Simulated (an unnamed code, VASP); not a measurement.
**Al3InSb4 in VASP and in the unnamed code**

```
CELL_PARAMETERS angstrom
-3.16110 3.16110 6.31680
3.16110 -3.16110 6.31680
3.16110 3.16110 -6.31680
ATOMIC_POSITIONS crystal
Al 0.50000 0.50000 0.00000
Al 0.25000 0.75000 0.50000
Al 0.75000 0.25000 0.50000
In 0.00000 0.00000 0.00000
Sb 0.86843 0.86843 0.47805
Sb 0.39038 0.39038 0.52195
Sb 0.13157 0.60962 0.00000
Sb 0.60962 0.13157 0.00000
```

Alike in both runs: functional PBE; k mesh 6 × 6 × 6; occupations gaussian, width 0.02 eV; no spin polarisation.

The unnamed code relaxed the structure, and its values are those at the end. VASP's run is a single point on that final structure, the one shown.

|  | VASP | unnamed code |
| --- | --- | --- |
| version | VASP 6.6.1 | unnamed code |
| potentials or method | VASP PAW PBE potentials, release 64 (Al, In_d, Sb) | scalar-relativistic, plane waves, PAW |
| plane-wave cutoff (eV) | 520 | 420 |
| valence electrons in the cell | 42 | 82 |

|  | VASP | unnamed code | unnamed code less VASP |
| --- | --- | --- | --- |
| gap on the k mesh at the Fermi level (eV) | 0.79 | 0.79 | -0.004 |
| least direct gap on the mesh (eV) | 0.79 | 0.79 | -0.004 |
| pressure (GPa) | 0.1 | 0.0 | -0.12 |
| rms of the force components (eV/Å) | 0.006 | 0.000 | -0.0055 |

The functional is the same, so the differences come from potentials, cutoffs and numerics. VASP's potentials hold 42 valence electrons a cell and the unnamed code's 82, so a difference there can come from the potentials and not from the codes.

Spin-orbit coupling is off throughout.

Time and hardware:

|  | VASP | unnamed code |
| --- | --- | --- |
| wall time | not given | 17 s |
| run on | 1 core | 4 threads |
| processor | Intel Xeon 6975P-C (Granite Rapids) | Arm Neoverse V2 |
| launch command | `mpirun -np 1 vasp_std > vasp.out` | `dft run input.yaml --threads 4 --pin off --max-ram 8192MiB --backend cpu --events-out ev --progress --plain --runs-dir out` |

Each run was timed once on a host shared with other jobs, which can slow it. The unnamed code's time covers its whole relaxation, of 2 steps. The unnamed code was a development build.
